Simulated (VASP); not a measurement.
# InAs (F-43m) in VASP: elastic constants with r2SCAN+rVV10

Aim: the elastic constants of InAs with r2SCAN+rVV10.

Program: VASP 6.6.1. These are calculated values, not measurements. Logs are shortened: lines on timing, memory, paths and dates and some standing lists are left out, and cuts for length are marked.

## (1) The cell of the first run

Symmetry: F-43m, No. 216, cubic system. Conventional cell: a = 6.324 Å, b = 6.324 Å, c = 6.324 Å, α = 90.00°, β = 90.00°, γ = 90.00°. In (site symmetry -43m) has 4 As at 2.74 Å within 3.6 Å. Within 3.6 Å of As (site symmetry -43m) lie 4 In at 2.74 Å.

## (2) Elastic constants, r2SCAN+rVV10 (31.61 Å³/atom)

The input, INCAR:

```
  PREC = Accurate
  ENCUT = 550
  EDIFF = 1E-8
  ISMEAR = 1
  SIGMA = 0.05
  LREAL = F
  LASPH = T
  NELM = 120
  ALGO = Normal
  ISIF = 3
  LWAVE = F
  LCHARG = F
  METAGGA = R2SCAN
  LMIXTAU = T
  LUSE_VDW = T
  IVDW_NL = 2
  BPARAM = 11.95
  CPARAM = 0.0093
  IBRION = 6
  NFREE = 2
  POTIM = 0.015
  NSW = 1
  GGA_COMPAT = F
```

The input, KPOINTS:

```
regular mesh
0
Gamma
  5 5 5
```

The input, POSCAR:

```
InAs
1.0
    0.0000000000      3.1619270700      3.1619270700
    3.1619270700      0.0000000000      3.1619270700
    3.1619270700      3.1619270700      0.0000000000
In As
1 1
Direct
    0.0000000000      0.0000000000      0.0000000000
    0.2500000000      0.2500000000      0.2500000000
```

Potentials or basis: VASP PAW PBE potentials, release 64 (In_d, As).

Launch:

```sh
$ cat potpaw_PBE.64/In_d/POTCAR potpaw_PBE.64/As/POTCAR > POTCAR
$ mpirun -np 1 vasp_std > vasp.out
```

OUTCAR:

```text
PREC = Accurate
   ENCUT = 550
   EDIFF = 1E-8
   ISMEAR = 1
   LREAL = F
   LASPH = T
   NELM = 120
   ISIF = 3
   METAGGA = R2SCAN
   IVDW_NL = 2
   BPARAM = 11.95
   IBRION = 6
   NFREE = 2
   POTIM = 0.015
   NSW = 1

 ion  position               nearest neighbor table
   1  0.000  0.000  0.000-   2 2.74   2 2.74   2 2.74   2 2.74
   2  0.250  0.250  0.250-   1 2.74   1 2.74   1 2.74   1 2.74

  LATTYP: Found a face centered cubic cell.
 ALAT       =     6.3238541400

  Lattice vectors:

 A1 = (   0.0000000000,   3.1619270700,   3.1619270700)
 A2 = (   3.1619270700,   0.0000000000,   3.1619270700)
 A3 = (   3.1619270700,   3.1619270700,   0.0000000000)

Analysis of symmetry for initial positions (statically):
=====================================================================
 Subroutine PRICEL returns:
 Original cell was already a primitive cell.

 Routine SETGRP: Setting up the symmetry group for a
 face centered cubic supercell.

 Subroutine GETGRP returns: Found 24 space group operations
 (whereof 24 operations were pure point group operations)
 out of a pool of 48 trial point group operations.

The static configuration has the point symmetry T_d .

Analysis of symmetry for dynamics (positions and initial velocities):
=====================================================================
 Subroutine PRICEL returns:
 Original cell was already a primitive cell.

 Routine SETGRP: Setting up the symmetry group for a
 face centered cubic supercell.

 Subroutine GETGRP returns: Found 24 space group operations
 (whereof 24 operations were pure point group operations)
 out of a pool of 48 trial point group operations.

The dynamic configuration has the point symmetry T_d .

 Subroutine INISYM returns: Found 24 space group operations
 (whereof 24 operations are pure point group operations),
 and found     1 'primitive' translations

----------------------------------------------------------------------------------------

                                     Primitive cell

  volume of cell :      63.2245

  direct lattice vectors                    reciprocal lattice vectors
     0.000000000  3.161927070  3.161927070    -0.158131414  0.158131414  0.158131414
     3.161927070  0.000000000  3.161927070     0.158131414 -0.158131414  0.158131414
     3.161927070  3.161927070  0.000000000     0.158131414  0.158131414 -0.158131414

  length of vectors
     4.471640146  4.471640146  4.471640146     0.273891644  0.273891644  0.273891644

  position of ions in fractional coordinates (direct lattice)
     0.000000000  0.000000000  0.000000000
     0.250000000  0.250000000  0.250000000

  ion indices of the primitive-cell ions
   primitive index   ion index
                 1           1
                 2           2

----------------------------------------------------------------------------------------

 KPOINTS: regular mesh

Automatic generation of k-mesh.
 Grid dimensions read from file:
 generate k-points for:    5    5    5

 Generating k-lattice:

  Cartesian coordinates                     Fractional coordinates (reciprocal lattice)
[... 94 lines left out ...]
  ---------------------------------------------------
  free energy    TOTEN  =       -37.37611179 eV

  energy without entropy =      -37.37581310  energy(sigma->0) =      -37.37601223

------------------------ aborting loop because EDIFF is reached ----------------------------------------

  FORCE on cell =-STRESS in cart. coord.  units (eV):
  Direction    XX          YY          ZZ          XY          YZ          ZX
  --------------------------------------------------------------------------------------
  -------------------------------------------------------------------------------------
  Total       -2.0074790     -2.0074790     -2.0074790      0.0000000      0.0000000      0.0000000
  in kB      -50.8716773    -50.8716773    -50.8716773      0.0000000      0.0000000      0.0000000
  external PRESSURE =     -50.8716773 kB  Pullay stress =       0.0000000 kB
[... 89 lines left out ...]
  FREE ENERGIE OF THE ION-ELECTRON SYSTEM (eV)
  ---------------------------------------------------
  free  energy   TOTEN  =       -37.4039215849 eV

  energy  without entropy=      -37.4038873587  energy(sigma->0) =      -37.40391018

[... ionic steps 4 to 14 ...]

--------------------------------------- Ionic step       15  -------------------------------------------

 number of electron      18.0000002 magnetization

------------------------ aborting loop because EDIFF is reached ----------------------------------------
[... 67 lines left out ...]
--------------------------------------- Ionic step       17  -------------------------------------------

 number of electron      18.0000004 magnetization

 Free energy of the ion-electron system (eV)
  ---------------------------------------------------
  ext. energy  EPLUGINS =         0.00000000
  ---------------------------------------------------
  free energy    TOTEN  =       -37.37565153 eV

  energy without entropy =      -37.37548489  energy(sigma->0) =      -37.37559598

 E-fermi :   3.0247     XC(G=0):  -9.1180

 val. band max:        3.0118193783   @ k =   0.0000   0.0000   0.0000
 cond. band min:       3.0371242375   @ k =   0.0000   0.0000   0.0000
 fundamental gap:      0.0253048592
 Fermi energy:         3.0247345984

 k-point     1 :       0.0000    0.0000    0.0000
  band No.  band energies     occupation
      1     -11.6365      2.00000
      2     -11.6359      2.00000
      3     -11.6352      2.00000
      4     -11.5398      2.00000
      5     -11.5397      2.00000
      6      -8.4886      2.00000
      7       2.5062      2.00000
      8       2.9843      1.98402
      9       3.0118      1.42144
     10       3.0371      0.59454
     11       7.1470      0.00000
     12       7.1672      0.00000
     13       7.1896      0.00000
[... 354 lines left out ...]
  band No.  band energies     occupation
      1     -11.7463      2.00000
      2     -11.5923      2.00000
      3     -11.5863      2.00000
      4     -11.5550      2.00000
      5     -11.5287      2.00000
      6      -6.8971      2.00000
      7      -2.3247      2.00000
      8       0.3569      2.00000
      9       1.2548      2.00000
     10       5.2886      0.00000
     11       6.6479      0.00000
     12      10.5046      0.00000
     13      10.7788      0.00000

 [... further k-points ...]
[... 5 lines left out ...]
  --------------------------------------------------------------------------------------
  -------------------------------------------------------------------------------------
  Total       -2.0040771     -2.0075592     -2.0075592      0.0000000      0.0690909      0.0000000
  in kB      -50.7854684    -50.8737086    -50.8737086      0.0000000      1.7508379      0.0000000
  external PRESSURE =     -50.8442952 kB  Pullay stress =       0.0000000 kB
[... 17 lines left out ...]
  FREE ENERGIE OF THE ION-ELECTRON SYSTEM (eV)
  ---------------------------------------------------
  free  energy   TOTEN  =       -37.3756515267 eV

  energy  without entropy=      -37.3754848939  energy(sigma->0) =      -37.37559598

 INTERNAL STRAIN TENSORS FROM STRAINED CELLS
 ============================================

 INTERNAL STRAIN TENSOR FOR ION    1 for displacements in x,y,z  (eV/Angst):
          X           Y           Z          XY          YZ          ZX
  --------------------------------------------------------------------------------
  x     0.00000    -0.00000    -0.00000    -0.00000     4.69900    -0.00000
  y     0.00000    -0.00000    -0.00000    -0.00000    -0.00000     4.70230
  z     0.00000     0.00000    -0.00000     4.70252     0.00000     0.00000

 INTERNAL STRAIN TENSORS FROM DISPLACED ATOMS
 ============================================

 INTERNAL STRAIN TENSOR FOR ION    1 for displacements in x,y,z  (eV/Angst):
          X           Y           Z          XY          YZ          ZX
  --------------------------------------------------------------------------------
  x     0.00000    -0.00000    -0.00000     0.00000     4.60070     0.00000
  y     0.00000    -0.00000     0.00000     0.00000     0.00000     4.60070
  z    -0.00000    -0.00000     0.00000     4.60070     0.00000     0.00000

 INTERNAL STRAIN TENSOR FOR ION    2 for displacements in x,y,z  (eV/Angst):
          X           Y           Z          XY          YZ          ZX
  --------------------------------------------------------------------------------
  x    -0.00000    -0.00000    -0.00000     0.00000    -4.60262     0.00000
  y    -0.00000    -0.00000    -0.00000     0.00000     0.00000    -4.60262
  z    -0.00000    -0.00000    -0.00000    -4.60262     0.00000     0.00000

 Eigenvectors and eigenvalues of the dynamical matrix
 ----------------------------------------------------

   1 f  =    4.774273 THz    29.997643 2PiTHz  159.252610 cm-1    19.744798 meV
             X         Y         Z           dx          dy          dz
      0.000000  0.000000  0.000000     0.000000    0.629102    0.000000
      1.580964  1.580964  1.580964     0.000000   -0.777323    0.000000
[... 21 lines left out ...]
   6 f/i=    0.004428 THz     0.027823 2PiTHz    0.147705 cm-1     0.018313 meV
             X         Y         Z           dx          dy          dz
      0.000000  0.000000  0.000000     0.000000    0.000000    0.777323
      1.580964  1.580964  1.580964     0.000000    0.000000    0.629102

--------------------------------------------------------------------------------------------------------

 ELASTIC MODULI CONTR FROM IONIC RELAXATION (kBar)
 Direction    XX          YY          ZZ          XY          YZ          ZX
 --------------------------------------------------------------------------------
 XX          -0.0000     -0.0000     -0.0000     -0.0000     -0.0000     -0.0000
 YY          -0.0000     -0.0000     -0.0000     -0.0000     -0.0000     -0.0000
 ZZ          -0.0000     -0.0000     -0.0000     -0.0000     -0.0000     -0.0000
 XY          -0.0000     -0.0000     -0.0000   -126.8540      0.0000      0.0000
 YZ          -0.0000     -0.0000     -0.0000      0.0000   -126.8540      0.0000
 ZX          -0.0000     -0.0000     -0.0000      0.0000      0.0000   -126.8540
 --------------------------------------------------------------------------------

 TOTAL ELASTIC MODULI (kBar)
 Direction    XX          YY          ZZ          XY          YZ          ZX
 --------------------------------------------------------------------------------
 XX         588.3434    293.1157    293.1157     -0.0000     -0.0000     -0.0000
 YY         293.1157    588.3434    293.1157     -0.0000     -0.0000     -0.0000
 ZZ         293.1157    293.1157    588.3434     -0.0000     -0.0000     -0.0000
 XY          -0.0000     -0.0000     -0.0000    256.9582      0.0000      0.0000
 YZ          -0.0000     -0.0000     -0.0000      0.0000    256.9582      0.0000
 ZX          -0.0000     -0.0000     -0.0000      0.0000      0.0000    256.9582
 --------------------------------------------------------------------------------
```

Run time: 34 min. Hardware: 1 thread of Intel Xeon 6975P-C (Granite Rapids), shared host; peak memory 0.44 GiB.

Results:

```yaml
Elastic_constants_C11_C12_C44: 54, 24, 26 GPa
Voigt_bulk_modulus: 34 GPa
Highest_phonon_frequency_at_Γ_LO-TO_splitting_left_out: 159 cm⁻¹
```

Phonon frequencies in cm⁻¹ (negative: imaginary):
| q point | frequencies |
| --- | --- |
| (0.000, 0.000, 0.000) | 0 0 0 159 159 159 |

Elastic tensor in Voigt notation (GPa, in the Cartesian axes of the cell as first typed):
```
54 24 24  0  0  0
24 54 24  0  0  0
24 24 54  0  0  0
 0  0  0 26  0  0
 0  0  0  0 26  0
 0  0  0  0  0 26
```

Clamped-ion elastic tensor (GPa):
```
54 24 24  0  0  0
24 54 24  0  0  0
24 24 54  0  0  0
 0  0  0 38  0  0
 0  0  0  0 38  0
 0  0  0  0  0 38
```

On the elastic constants: the cell is under a tension of 5.1 GPa (a pressure of −5.1 GPa), the mean of the first three numbers on the first "in kB" line of OUTCAR. With IBRION = 6, VASP's tables follow a convention in which the nine constants of the upper-left block (C11, C12, …, C33) lack the cell's pressure, while stability, moduli and sound speeds follow from the slopes of stress against strain, which include it. So 5.1 GPa was taken from those nine, and the others, such as C44, are unchanged. That makes C11 54 GPa in place of 59, and the Voigt bulk modulus 34 GPa in place of 39. The table in the OUTCAR excerpt is as VASP printed it.

Caveat: the cell is under stress, which shifts elastic constants; the PAW data sets were made with another functional, which shifts forces and pressure a little; spin-orbit coupling is left out, which moves the levels of the heavy elements.
